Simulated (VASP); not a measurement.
# TiO2 (P4_2/mnm) in VASP: single point with PBE

Aim: the single point of TiO2 with PBE.

Everything below comes from runs of VASP 6.6.1. Logs are shortened: lines on timing, memory, paths and dates and some standing lists are left out, and cuts for length are marked.

### Step 1. The cell of the first run

It takes space group P4_2/mnm (No. 136, tetragonal). Conventional cell: a = 4.600 Å, b = 4.600 Å, c = 2.940 Å, α = 90.00°, β = 90.00°, γ = 90.00°. Within 2.6 Å of Ti (site symmetry mmm) lie 6 O at 1.94 to 1.98 Å. Within 2.6 Å of O (site symmetry m2m) lie 3 Ti at 1.94 to 1.98 Å and 1 O at 2.54 Å.

### Step 2. Single point, PBE

INCAR

```
SYSTEM = TiO2
PREC     = Accurate       ! precision mode
ENCUT    = 600            ! plane-wave cutoff, eV
EDIFF    = 1E-6           ! SCF threshold, eV
ISMEAR   = 0              ! smearing method
SIGMA    = 0.02           ! smearing width, eV
LREAL    = .False.        ! projectors in reciprocal space
LASPH    = .True.         ! aspherical terms in the spheres
NELM     = 120            ! most SCF steps
ALGO     = Normal         ! electronic algorithm
ISIF     = 2              ! what is computed and relaxed
LWAVE    = .False.        ! write WAVECAR
LCHARG   = .False.        ! write CHGCAR
GGA      = PE             ! functional
NBANDS   = 33             ! bands
GGA_COMPAT= .False.
```

KPOINTS

```
Automatic mesh
0
Gamma
  6 6 10
  0 0 0
```

POSCAR

```
TiO2
1.0
    4.6000000000      0.0000000000      0.0000000000
    0.0000000000      4.6000000000      0.0000000000
    0.0000000000      0.0000000000      2.9400000000
Ti O
2 4
Direct
    0.0000000000      0.0000000000      0.0000000000
    0.5000000000      0.5000000000      0.5000000000
    0.3050000000      0.3050000000      0.0000000000
    0.6950000000      0.6950000000      0.0000000000
    0.1950000000      0.8050000000      0.5000000000
    0.8050000000      0.1950000000      0.5000000000
```

Potentials or basis: VASP PAW PBE potentials, release 64 (Ti_sv, O).

Launch:

```
cat potpaw_PBE.64/Ti_sv/POTCAR potpaw_PBE.64/O/POTCAR > POTCAR
mpirun -np 1 vasp_std > vasp.out
```

OUTCAR:

```text
SYSTEM = TiO2
   PREC = Accurate
   ENCUT = 600
   EDIFF = 1E-6
   ISMEAR = 0
   LREAL = .False.
   LASPH = .True.
   NELM = 120
   ISIF = 2
   GGA = PE

 ion  position               nearest neighbor table
   1  0.000  0.000  0.000-   5 1.94   6 1.94   5 1.94   6 1.94   3 1.98   4 1.98
   2  0.500  0.500  0.500-   3 1.94   4 1.94   3 1.94   4 1.94   5 1.98   6 1.98
   3  0.305  0.305  0.000-   2 1.94   2 1.94   1 1.98
   4  0.695  0.695  0.000-   2 1.94   2 1.94   1 1.98
   5  0.195  0.805  0.500-   1 1.94   1 1.94   2 1.98
   6  0.805  0.195  0.500-   1 1.94   1 1.94   2 1.98

  LATTYP: Found a simple tetragonal cell.
 ALAT       =     4.6000000000
 C/A-ratio  =     0.6391304348

  Lattice vectors:

 A1 = (   4.6000000000,   0.0000000000,   0.0000000000)
 A2 = (   0.0000000000,   4.6000000000,   0.0000000000)
 A3 = (   0.0000000000,   0.0000000000,   2.9400000000)

Analysis of symmetry for initial positions (statically):
=====================================================================
 Subroutine PRICEL returns:
 Original cell was already a primitive cell.

 Routine SETGRP: Setting up the symmetry group for a
 simple tetragonal supercell.

 Subroutine GETGRP returns: Found 16 space group operations
 (whereof  8 operations were pure point group operations)
 out of a pool of 16 trial point group operations.

The static configuration has the point symmetry D_2h.
 The point group associated with its full space group is D_4h.

Analysis of symmetry for dynamics (positions and initial velocities):
=====================================================================
 Subroutine PRICEL returns:
 Original cell was already a primitive cell.

 Routine SETGRP: Setting up the symmetry group for a
 simple tetragonal supercell.

 Subroutine GETGRP returns: Found 16 space group operations
 (whereof  8 operations were pure point group operations)
 out of a pool of 16 trial point group operations.

The dynamic configuration has the point symmetry D_2h.
 The point group associated with its full space group is D_4h.

 Subroutine INISYM returns: Found 16 space group operations
 (whereof  8 operations are pure point group operations),
 and found     1 'primitive' translations

----------------------------------------------------------------------------------------

                                     Primitive cell

  volume of cell :      62.2104

  direct lattice vectors                    reciprocal lattice vectors
     4.600000000  0.000000000  0.000000000     0.217391304  0.000000000  0.000000000
     0.000000000  4.600000000  0.000000000     0.000000000  0.217391304  0.000000000
     0.000000000  0.000000000  2.940000000     0.000000000  0.000000000  0.340136054

  length of vectors
     4.600000000  4.600000000  2.940000000     0.217391304  0.217391304  0.340136054

  position of ions in fractional coordinates (direct lattice)
     0.000000000  0.000000000  0.000000000
     0.500000000  0.500000000  0.500000000
     0.305000000  0.305000000  0.000000000
     0.695000000  0.695000000  0.000000000
     0.195000000  0.805000000  0.500000000
     0.805000000  0.195000000  0.500000000

  ion indices of the primitive-cell ions
   primitive index   ion index
                 1           1
                 2           2
                 3           3
                 4           4
                 5           5
                 6           6

----------------------------------------------------------------------------------------

 KPOINTS: Automatic mesh

Automatic generation of k-mesh.
 Grid dimensions read from file:
 generate k-points for:    6    6   10

 Generating k-lattice:

  Cartesian coordinates                     Fractional coordinates (reciprocal lattice)
     0.036231884  0.000000000  0.000000000     0.166666667  0.000000000  0.000000000
     0.000000000  0.036231884  0.000000000     0.000000000  0.166666667  0.000000000
     0.000000000  0.000000000  0.034013605     0.000000000  0.000000000  0.100000000

  Length of vectors
     0.036231884  0.036231884  0.034013605

  Shift w.r.t. Gamma in fractional coordinates (k-lattice)
     0.000000000  0.000000000  0.000000000

 Subroutine IBZKPT returns following result:
 ===========================================

 Found     60 irreducible k-points:

 Following reciprocal coordinates:
            Coordinates               Weight
  0.000000  0.000000  0.000000      1.000000
  0.166667  0.000000  0.000000      4.000000
  0.333333  0.000000  0.000000      4.000000
  0.500000  0.000000  0.000000      2.000000
  0.166667  0.166667  0.000000      4.000000
  0.333333  0.166667  0.000000      8.000000
[... 16 lines left out ...]
  0.333333  0.000000  0.200000      8.000000
  0.500000  0.000000  0.200000      4.000000
 [... further k-points ...]
   k-points           NKPTS =     60   k-points in BZ     NKDIM =     60   number of bands    NBANDS=     33
   number of dos      NEDOS =    301   number of ions     NIONS =      6
   total plane-waves  NPLWV =  38400
   dimension x,y,z NGX =    40 NGY =   40 NGZ =   24
   dimension x,y,z NGXF=    80 NGYF=   80 NGZF=   48
   ions per type =               2   4
   NGX,Y,Z   is equivalent  to a cutoff of  14.46, 14.46, 13.57 a.u.
   NGXF,Y,Z  is equivalent  to a cutoff of  28.91, 28.91, 27.14 a.u.
 SYSTEM =  TiO2
   PREC   = accura    normal or accurate (medium, high low for compatibility)
   ISTART =      0    job   : 0-new  1-cont  2-samecut
   ICHARG =      2    charge: 1-file 2-atom 10-const
   ISPIN  =      1    spin polarized calculation?
   LNONCOLLINEAR =      F non collinear calculations
   LSORBIT =      F    spin-orbit coupling
   LASPH  =      T    aspherical Exc in radial PAW
   ENCUT  =  600.0 eV  44.10 Ry    6.64 a.u.   9.19  9.19  5.87*2*pi/ulx,y,z
   NELM   =    120;   NELMIN=  2; NELMDL= -5     # of ELM steps
   EDIFF  = 0.1E-05   stopping-criterion for ELM
   LREAL  =      F    real-space projection
   EDIFFG = 0.1E-04   stopping-criterion for IOM
   NSW    =      0    number of steps for IOM
   IBRION =     -1    ionic relax: 0-MD 1-quasi-New 2-CG
   NFREE  =      0    steps in history (QN), initial steepest desc. (CG)
   ISIF   =      2    stress and relaxation
   ISYM   =      2    0-nonsym 1-usesym 2-fastsym
   POTIM  = 0.5000    time-step for ionic-motion
   TEBEG  =    0.0;   TEEND  =   0.0 temperature during run
   PSTRESS=    0.0 pullay stress
   NELECT =      48.0000    total number of electrons
   NUPDOWN=      -1.0000    fix difference up-down
   EMIN   =  10.00;   EMAX   =-10.00  energy-range for DOS
   EFERMI =   0.00;   METHOD = LEGACY
   ISMEAR =     0;   SIGMA  =   0.02  broadening in eV -4-tet -1-fermi 0-gaus
   EFERMI_NEDOS =   21; number of points for ismear=-14 and -15
   IALGO  =     38    algorithm
   IMIX   =      4    mixing-type and parameters
     AMIX     =   0.40;   BMIX     =  1.00
     AMIX_MAG =   1.60;   BMIX_MAG =  1.00
  volume/ion in A,a.u.               =      10.37        69.97
  Fermi-wavevector in a.u.,A,eV,Ry     =   1.501531  2.837482 30.675624  2.254595
  Thomas-Fermi vector in A             =   2.612889
   LORBIT       =      0    0 simple, 1 ext, 2 COOP (PROOUT), +10 PAW based schemes
   GGA     = PE    functional components
   LHFCALC =     F    Hartree Fock is set to
   AEXX    =    0.0000 exact exchange contribution
   IVDW    =     0    specifies the selected vdW correction
   LEPSILON=     F    determine dielectric tensor
   LRPA    =     F    only Hartree local field effects (RPA)
 non-spin polarized calculation
 Gauss-broadening in eV      SIGMA  =   0.02
  energy-cutoff  :      600.00
  volume of cell :       62.21
 maximum number of plane-waves:      2092
 NGX is ok and might be reduce to    40
   NGX = 19   NGY = 19   NGZ = 11

 number of electron      47.9999988 magnetization

 Free energy of the ion-electron system (eV)
  ---------------------------------------------------
  ext. energy  EPLUGINS =         0.00000000
  ---------------------------------------------------
  free energy    TOTEN  =       -53.64294375 eV

  energy without entropy =      -53.64294375  energy(sigma->0) =      -53.64294375

 E-fermi :   4.9757     XC(G=0): -11.4280

 val. band max:        4.8554778179   @ k =   0.0000   0.0000   0.0000
 cond. band min:       6.7496467289   @ k =   0.0000   0.0000   0.0000
 fundamental gap:      1.8941689110
 Fermi energy:         4.9756604335

 k-point     1 :       0.0000    0.0000    0.0000
  band No.  band energies     occupation
      1     -52.0169      2.00000
      2     -51.9997      2.00000
      3     -28.3299      2.00000
      4     -28.3299      2.00000
      5     -28.1615      2.00000
      6     -28.1615      2.00000
[... 25 lines left out ...]
     32      11.5522      0.00000
     33      11.5570      0.00000

 k-point     2 :       0.1667    0.0000    0.0000
  band No.  band energies     occupation
      1     -52.0157      2.00000
      2     -52.0008      2.00000
      3     -28.3211      2.00000
      4     -28.3203      2.00000
      5     -28.1723      2.00000
      6     -28.1714      2.00000
[... 25 lines left out ...]
     32      11.4608      0.00000
     33      11.4797      0.00000

 k-point     3 :       0.3333    0.0000    0.0000
  band No.  band energies     occupation
      1     -52.0125      2.00000
      2     -52.0039      2.00000
      3     -28.2978      2.00000
      4     -28.2956      2.00000
      5     -28.1990      2.00000
      6     -28.1968      2.00000
[... 25 lines left out ...]
     32      11.2783      0.00000
     33      11.3144      0.00000

 k-point     4 :       0.5000    0.0000    0.0000
  band No.  band energies     occupation
      1     -52.0082      2.00000
      2     -52.0082      2.00000
      3     -28.2777      2.00000
      4     -28.2777      2.00000
      5     -28.2179      2.00000
      6     -28.2179      2.00000
[... 673 lines left out ...]
     32      10.8435      0.00000
     33      11.0579      0.00000

 k-point    23 :       0.3333    0.0000    0.2000
  band No.  band energies     occupation
      1     -51.9968      2.00000
      2     -51.9898      2.00000
      3     -28.2960      2.00000
      4     -28.2751      2.00000
      5     -28.2546      2.00000
      6     -28.2396      2.00000
[... 25 lines left out ...]
     32      10.4449      0.00000
     33      11.0549      0.00000

 k-point    24 :       0.5000    0.0000    0.2000
  band No.  band energies     occupation
      1     -51.9933      2.00000
      2     -51.9933      2.00000
      3     -28.2875      2.00000
      4     -28.2875      2.00000
      5     -28.2356      2.00000
      6     -28.2356      2.00000
[... 25 lines left out ...]
     32      10.2470      0.00000
     33      11.4217      0.00000

 [... further k-points ...]

------------------------ aborting loop because EDIFF is reached ----------------------------------------

  FORCE on cell =-STRESS in cart. coord.  units (eV):
  Direction    XX          YY          ZZ          XY          YZ          ZX
  --------------------------------------------------------------------------------------
  -------------------------------------------------------------------------------------
  Total        2.3980045      2.3980045      3.0811126      0.0000000      0.0000000      0.0000000
  in kB       61.7586190     61.7586190     79.3515045      0.0000000      0.0000000      0.0000000
  external PRESSURE =      67.6229142 kB  Pullay stress =       0.0000000 kB

 VOLUME and BASIS-vectors are now :
 -----------------------------------------------------------------------------
  energy-cutoff  :      600.00
  volume of cell :       62.21
      direct lattice vectors                 reciprocal lattice vectors
     4.600000000  0.000000000  0.000000000     0.217391304  0.000000000  0.000000000
     0.000000000  4.600000000  0.000000000     0.000000000  0.217391304  0.000000000
     0.000000000  0.000000000  2.940000000     0.000000000  0.000000000  0.340136054

 POSITION                                       TOTAL-FORCE (eV/Angst)
 -----------------------------------------------------------------------------------
      0.00000      0.00000      0.00000         0.000000     -0.000000      0.000000
      2.30000      2.30000      1.47000         0.000000     -0.000000      0.000000
      1.40300      1.40300      0.00000        -0.107913     -0.107913     -0.000000
      3.19700      3.19700      0.00000         0.107913      0.107913      0.000000
      0.89700      3.70300      1.47000         0.107913     -0.107913     -0.000000
      3.70300      0.89700      1.47000        -0.107913      0.107913      0.000000
 -----------------------------------------------------------------------------------
    total drift:                                0.000000     -0.000000     -0.000000

  FREE ENERGIE OF THE ION-ELECTRON SYSTEM (eV)
  ---------------------------------------------------
  free  energy   TOTEN  =       -53.6429437498 eV

  energy  without entropy=      -53.6429437498  energy(sigma->0) =      -53.64294375
```

Run time: 3.4 min. Hardware: 1 thread of Intel Xeon 8481C, shared host; peak memory 0.26 GiB.

Results:

```yaml
Free_energy: -53.6429 eV
Pressure: 6.8 GPa
Largest_force: 0.153 eV/Å
Band_gap_on_the_k_mesh: 1.89 eV
```

Forces on the atoms (eV/Å):
```
Ti   0.000  0.000  0.000
Ti   0.000  0.000  0.000
O   -0.108 -0.108  0.000
O    0.108  0.108  0.000
O    0.108 -0.108  0.000
O   -0.108  0.108  0.000
```

Stress tensor (GPa, compression positive):
```
6.18 0.00 0.00
0.00 6.18 0.00
0.00 0.00 7.94
```

Caveat: the cell stands under pressure.
